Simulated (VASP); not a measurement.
# TiO2 (Fm-3m) in VASP: single point with HSE06

Aim: the single point of TiO2 with HSE06.

Everything below comes from runs of VASP 6.6.1. Logs are shortened: lines on timing, memory, paths and dates and some standing lists are left out, and cuts for length are marked.

### 1 The cell of the first run

It takes space group Fm-3m (No. 225, cubic). Conventional cell: a = 4.794 Å, b = 4.794 Å, c = 4.794 Å, α = 90.00°, β = 90.00°, γ = 90.00°. Ti (site symmetry m-3m) has 8 O at 2.08 Å within 2.7 Å. Within 2.7 Å of O (site symmetry -43m) lie 4 Ti at 2.08 Å and 6 O at 2.40 Å.

### 2 Single point, HSE06

Input file POSCAR:

```
TiO2
1.0
    0.0000000000      2.3968295068      2.3968295068
    2.3968295068      0.0000000000      2.3968295068
    2.3968295068      2.3968295068      0.0000000000
Ti O
1 2
Direct
    0.0000000000      0.0000000000      0.0000000000
    0.7500000000      0.7500000000      0.7500000000
    0.2500000000      0.2500000000      0.2500000000
```

Input file INCAR.step1:

```
SYSTEM = TiO2
PREC = Accurate ; ENCUT = 520
EDIFF = 1E-5 ; ISMEAR = 0
SIGMA = 0.01 ; LREAL = .FALSE.
LASPH = .TRUE. ; NELM = 100
ALGO = Normal ; ISIF = 2
LWAVE = .TRUE. ; LCHARG = .FALSE.
GGA = PE ; NBANDS = 19
```

Input file INCAR.step2:

```
SYSTEM = TiO2
PREC = Accurate ; ENCUT = 520
EDIFF = 1E-6 ; ISMEAR = 0
SIGMA = 0.01 ; LREAL = .FALSE.
LASPH = .TRUE. ; NELM = 100
ALGO = Normal ; ISIF = 2
LWAVE = .FALSE. ; LCHARG = .FALSE.
GGA = PE ; LHFCALC = .TRUE.
HFSCREEN = 0.2079 ; PRECFOCK = Normal
ISTART = 1 ; NBANDS = 19
```

Input file KPOINTS:

```
regular mesh
0
G
  6 6 6
  0 0 0
```

Potentials or basis: VASP PAW PBE potentials, release 64 (Ti_sv, O).

Started as:

```bash
$ cat potpaw_PBE.64/Ti_sv/POTCAR potpaw_PBE.64/O/POTCAR > POTCAR
$ cp INCAR.step1 INCAR
$ mpirun -np 1 vasp_std > vasp.out
$ cp INCAR.step2 INCAR
$ mpirun -np 1 vasp_std > vasp.out
```

OUTCAR:

```text
SYSTEM = TiO2
   PREC = Accurate
   ENCUT = 520
   EDIFF = 1E-6
   ISMEAR = 0
   LREAL = .FALSE.
   LASPH = .TRUE.
   NELM = 100
   ISIF = 2
   GGA = PE
   LHFCALC = .TRUE.
   HFSCREEN = 0.2079
   PRECFOCK = Normal
   ISTART = 1

 ion  position               nearest neighbor table
   1  0.000  0.000  0.000-   2 2.08   3 2.08   2 2.08   2 2.08   2 2.08   3 2.08   3 2.08   3 2.08

   2  0.750  0.750  0.750-   1 2.08   1 2.08   1 2.08   1 2.08
   3  0.250  0.250  0.250-   1 2.08   1 2.08   1 2.08   1 2.08

  LATTYP: Found a face centered cubic cell.
 ALAT       =     4.7936590136

  Lattice vectors:

 A1 = (   0.0000000000,   2.3968295068,   2.3968295068)
 A2 = (   2.3968295068,   0.0000000000,   2.3968295068)
 A3 = (   2.3968295068,   2.3968295068,   0.0000000000)

Analysis of symmetry for initial positions (statically):
=====================================================================
 Subroutine PRICEL returns:
 Original cell was already a primitive cell.

 Routine SETGRP: Setting up the symmetry group for a
 face centered cubic supercell.

 Subroutine GETGRP returns: Found 48 space group operations
 (whereof 48 operations were pure point group operations)
 out of a pool of 48 trial point group operations.

The static configuration has the point symmetry O_h .

Analysis of symmetry for dynamics (positions and initial velocities):
=====================================================================
 Subroutine PRICEL returns:
 Original cell was already a primitive cell.

 Routine SETGRP: Setting up the symmetry group for a
 face centered cubic supercell.

 Subroutine GETGRP returns: Found 48 space group operations
 (whereof 48 operations were pure point group operations)
 out of a pool of 48 trial point group operations.

The dynamic configuration has the point symmetry O_h .

 Subroutine INISYM returns: Found 48 space group operations
 (whereof 48 operations are pure point group operations),
 and found     1 'primitive' translations

----------------------------------------------------------------------------------------

                                     Primitive cell

  volume of cell :      27.5386

  direct lattice vectors                    reciprocal lattice vectors
     0.000000000  2.396829507  2.396829507    -0.208608914  0.208608914  0.208608914
     2.396829507  0.000000000  2.396829507     0.208608914 -0.208608914  0.208608914
     2.396829507  2.396829507  0.000000000     0.208608914  0.208608914 -0.208608914

  length of vectors
     3.389628795  3.389628795  3.389628795     0.361321238  0.361321238  0.361321238

  position of ions in fractional coordinates (direct lattice)
     0.000000000  0.000000000  0.000000000
     0.750000000  0.750000000  0.750000000
     0.250000000  0.250000000  0.250000000

  ion indices of the primitive-cell ions
   primitive index   ion index
                 1           1
                 2           2
                 3           3

----------------------------------------------------------------------------------------

 KPOINTS: regular mesh

Automatic generation of k-mesh.
 Grid dimensions read from file:
 generate k-points for:    6    6    6

 Generating k-lattice:

  Cartesian coordinates                     Fractional coordinates (reciprocal lattice)
    -0.034768152  0.034768152  0.034768152     0.166666667  0.000000000  0.000000000
     0.034768152 -0.034768152  0.034768152     0.000000000  0.166666667  0.000000000
     0.034768152  0.034768152 -0.034768152     0.000000000  0.000000000  0.166666667

  Length of vectors
     0.060220206  0.060220206  0.060220206

  Shift w.r.t. Gamma in fractional coordinates (k-lattice)
     0.000000000  0.000000000  0.000000000

 Subroutine IBZKPT returns following result:
 ===========================================

 Found     16 irreducible k-points:

 Following reciprocal coordinates:
            Coordinates               Weight
  0.000000  0.000000  0.000000      1.000000
  0.166667  0.000000  0.000000      8.000000
  0.333333  0.000000  0.000000      8.000000
  0.500000  0.000000  0.000000      4.000000
  0.166667  0.166667  0.000000      6.000000
  0.333333  0.166667  0.000000     24.000000
[... 8 lines left out ...]
 -0.333333  0.333333  0.166667     24.000000
 -0.333333  0.500000  0.166667     12.000000
   k-points           NKPTS =     16   k-points in BZ     NKDIM =    216   number of bands    NBANDS=     19
   number of dos      NEDOS =    301   number of ions     NIONS =      3
   total plane-waves  NPLWV =  21952
   dimension x,y,z NGX =    28 NGY =   28 NGZ =   28
   dimension x,y,z NGXF=    56 NGYF=   56 NGZF=   56
   ions per type =               1   2
   NGX,Y,Z   is equivalent  to a cutoff of  13.73, 13.73, 13.73 a.u.
   NGXF,Y,Z  is equivalent  to a cutoff of  27.47, 27.47, 27.47 a.u.
 SYSTEM =  TiO2
   PREC   = accura    normal or accurate (medium, high low for compatibility)
   ISTART =      1    job   : 0-new  1-cont  2-samecut
   ICHARG =      0    charge: 1-file 2-atom 10-const
   ISPIN  =      1    spin polarized calculation?
   LNONCOLLINEAR =      F non collinear calculations
   LSORBIT =      F    spin-orbit coupling
   LASPH  =      T    aspherical Exc in radial PAW
   ENCUT  =  520.0 eV  38.22 Ry    6.18 a.u.   6.30  6.30  6.30*2*pi/ulx,y,z
   NELM   =    100;   NELMIN=  2; NELMDL=  0     # of ELM steps
   EDIFF  = 0.1E-05   stopping-criterion for ELM
   LREAL  =      F    real-space projection
   EDIFFG = 0.1E-04   stopping-criterion for IOM
   NSW    =      0    number of steps for IOM
   IBRION =     -1    ionic relax: 0-MD 1-quasi-New 2-CG
   NFREE  =      0    steps in history (QN), initial steepest desc. (CG)
   ISIF   =      2    stress and relaxation
   ISYM   =      3    0-nonsym 1-usesym 2-fastsym
   POTIM  = 0.5000    time-step for ionic-motion
   TEBEG  =    0.0;   TEEND  =   0.0 temperature during run
   PSTRESS=    0.0 pullay stress
   NELECT =      24.0000    total number of electrons
   NUPDOWN=      -1.0000    fix difference up-down
   EMIN   =  10.00;   EMAX   =-10.00  energy-range for DOS
   EFERMI =   0.00;   METHOD = LEGACY
   ISMEAR =     0;   SIGMA  =   0.01  broadening in eV -4-tet -1-fermi 0-gaus
   EFERMI_NEDOS =   21; number of points for ismear=-14 and -15
   IALGO  =     38    algorithm
   IMIX   =      1    mixing-type and parameters
     AMIX     =   0.40;   BMIX     =  1.00
     AMIX_MAG =   1.60;   BMIX_MAG =  1.00
  volume/ion in A,a.u.               =       9.18        61.95
  Fermi-wavevector in a.u.,A,eV,Ry     =   1.563741  2.955042 33.270127  2.445285
  Thomas-Fermi vector in A             =   2.666467
   LORBIT       =      0    0 simple, 1 ext, 2 COOP (PROOUT), +10 PAW based schemes
   GGA     = PE    functional components
   LHFCALC =     T    Hartree Fock is set to
   PRECFOCK=normal    Normal, Fast or Accurate (Low or Medium for compatibility)
   ENCUT4O =  -1.0   cutoff for four orbital integrals eV
   NKREDX  =     1    reduce k-point grid by
   NKREDY  =     1    reduce k-point grid by
   NKREDZ  =     1    reduce k-point grid by
   AEXX    =    0.2500 exact exchange contribution
   HFSCREEN=    0.2079 screening length (either q_TF or 0.3 A-1)
   HFSCREENC=   0.2079 screening length for correlation (either q_TF or 0.3 A-1)
   ENCUTFOCK=  -1.0 apply spherical cutoff to Coloumb kernel
   IVDW    =     0    specifies the selected vdW correction
   LEPSILON=     F    determine dielectric tensor
   LRPA    =     F    only Hartree local field effects (RPA)
 non-spin polarized calculation
 Gauss-broadening in eV      SIGMA  =   0.01
  energy-cutoff  :      520.00
  volume of cell :       27.54
 maximum number of plane-waves:       754
 NGX is ok and might be reduce to    28
  NGX = 20; NGY = 20; NGZ = 20

 number of electron      23.9999996 magnetization

 Free energy of the ion-electron system (eV)
  ---------------------------------------------------
  ext. energy  EPLUGINS =         0.00000000
  ---------------------------------------------------
  free energy    TOTEN  =       -32.26328100 eV

  energy without entropy =      -32.26328100  energy(sigma->0) =      -32.26328100

 E-fermi :   6.7004     XC(G=0): -10.0223

 val. band max:        6.6163740038   @ k =   0.5000   0.5000   0.0000
 cond. band min:       9.2155670228   @ k =   0.0000   0.0000   0.0000
 fundamental gap:      2.5991930190
 Fermi energy:         6.7003542902

 k-point     1 :       0.0000    0.0000    0.0000
  band No.  band energies     occupation
      1     -55.6536      2.00000
      2     -30.0551      2.00000
      3     -30.0550      2.00000
      4     -30.0550      2.00000
      5     -15.0534      2.00000
      6     -10.9414      2.00000
[... 11 lines left out ...]
     18      15.7028      0.00000
     19      22.2734      0.00000

 k-point     2 :       0.1667    0.0000    0.0000
  band No.  band energies     occupation
      1     -55.6475      2.00000
      2     -30.1277      2.00000
      3     -30.0643      2.00000
      4     -30.0643      2.00000
      5     -14.7076      2.00000
      6     -11.3376      2.00000
[... 11 lines left out ...]
     18      16.7066      0.00000
     19      22.1972      0.00000

 k-point     3 :       0.3333    0.0000    0.0000
  band No.  band energies     occupation
      1     -55.6354      2.00000
      2     -30.2687      2.00000
      3     -30.0827      2.00000
      4     -30.0827      2.00000
      5     -13.9165      2.00000
      6     -12.0935      2.00000
[... 11 lines left out ...]
     18      18.2070      0.00000
     19      22.4714      0.00000

 k-point     4 :       0.5000    0.0000    0.0000
  band No.  band energies     occupation
      1     -55.6293      2.00000
      2     -30.3372      2.00000
      3     -30.0920      2.00000
      4     -30.0919      2.00000
      5     -13.3615      2.00000
      6     -12.5719      2.00000
[... 231 lines left out ...]
     18      19.0481      0.00000
     19      23.0521      0.00000

 k-point    15 :      -0.3333    0.3333    0.1667
  band No.  band energies     occupation
      1     -55.6232      2.00000
      2     -30.2757      2.00000
      3     -30.2082      2.00000
      4     -30.1249      2.00000
      5     -12.9307      2.00000
      6     -12.7285      2.00000
[... 11 lines left out ...]
     18      19.5269      0.00000
     19      23.8944      0.00000

 k-point    16 :      -0.3333    0.5000    0.1667
  band No.  band energies     occupation
      1     -55.6212      2.00000
      2     -30.2968      2.00000
      3     -30.1955      2.00000
      4     -30.1445      2.00000
      5     -12.8504      2.00000
      6     -12.7052      2.00000
[... 11 lines left out ...]
     18      19.8807      0.00000
     19      23.7507      0.00000

------------------------ aborting loop because EDIFF is reached ----------------------------------------

  FORCE on cell =-STRESS in cart. coord.  units (eV):
  Direction    XX          YY          ZZ          XY          YZ          ZX
  --------------------------------------------------------------------------------------
  -------------------------------------------------------------------------------------
  Total       -0.5147337     -0.5147337     -0.5147337     -0.0000000      0.0000000     -0.0000000
  in kB      -29.9468904    -29.9468904    -29.9468904     -0.0000000      0.0000000     -0.0000000
  external PRESSURE =     -29.9468904 kB  Pullay stress =       0.0000000 kB

 VOLUME and BASIS-vectors are now :
 -----------------------------------------------------------------------------
  energy-cutoff  :      520.00
  volume of cell :       27.54
      direct lattice vectors                 reciprocal lattice vectors
     0.000000000  2.396829507  2.396829507    -0.208608914  0.208608914  0.208608914
     2.396829507  0.000000000  2.396829507     0.208608914 -0.208608914  0.208608914
     2.396829507  2.396829507  0.000000000     0.208608914  0.208608914 -0.208608914

 POSITION                                       TOTAL-FORCE (eV/Angst)
 -----------------------------------------------------------------------------------
      0.00000      0.00000      0.00000        -0.000000      0.000000     -0.000000
      3.59524      3.59524      3.59524        -0.000000     -0.000000     -0.000000
      1.19841      1.19841      1.19841         0.000000      0.000000      0.000000
 -----------------------------------------------------------------------------------
    total drift:                               -0.000000     -0.000000     -0.000000

  FREE ENERGIE OF THE ION-ELECTRON SYSTEM (eV)
  ---------------------------------------------------
  free  energy   TOTEN  =       -32.2632809975 eV

  energy  without entropy=      -32.2632809975  energy(sigma->0) =      -32.26328100
```

Run time: 41 min. Hardware: 1 thread of Oxide Virtual Turin-like, shared host; peak memory 0.24 GiB.

What came out:

- Free energy: -32.2633 eV
- Pressure: -3.0 GPa
- Band gap on the k mesh: 2.60 eV (least direct gap 3.32 eV)

Caveat: the PAW data sets were made with another functional, which shifts forces and pressure a little. A k mesh can miss the band edges.
